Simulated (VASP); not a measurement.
A run of VASP 6.6.1:

The input INCAR:

```
SYSTEM = B3As4
  PREC = Accurate
  ENCUT = 500
  EDIFF = 1E-6
  ISMEAR = 0
  SIGMA = 0.1
  LREAL = .FALSE.
  LASPH = .TRUE.
  NELM = 120
  ALGO = Normal
  ISIF = 2
  LWAVE = .FALSE.
  LCHARG = .FALSE.
  GGA = PE
  NBANDS = 24
  GGA_COMPAT = .FALSE.
```

The input KPOINTS:

```
Automatic mesh
0
G
  6 6 4
  0 0 0
```

File POSCAR:

```
B3As4
1.0
    5.1529006496      0.0000000000      0.0000000000
   -2.5764503248      4.4625428657      0.0000000000
    0.0000000000      0.0000000000      5.4269079687
B As
3 4
Direct
    0.2186985759      0.7813014241      0.7597325499
    0.2186985759      0.4373971518      0.7597325499
    0.5626028482      0.7813014241      0.7597325499
    0.4998415340      0.5001584660      0.4197051776
    0.4998415340      0.9996830680      0.4197051776
    0.0003169320      0.5001584660      0.4197051776
    0.0000000000      0.0000000000      0.9232308477
```

Potentials or basis: VASP PAW PBE potentials, release 64 (B, As).

Run with:

```sh
$ cat potpaw_PBE.64/B/POTCAR potpaw_PBE.64/As/POTCAR > POTCAR
$ mpirun -np 1 vasp_std > vasp.out
```

Hardware: 1 thread of Intel Xeon 8481C (shared host).

Task: How long does it take, and how much memory?

Result: Run time: 88 s on 1 thread of Intel Xeon 8481C, on a shared host, peak memory 0.26 GiB. Counts: scf iterations 15, k points 24.
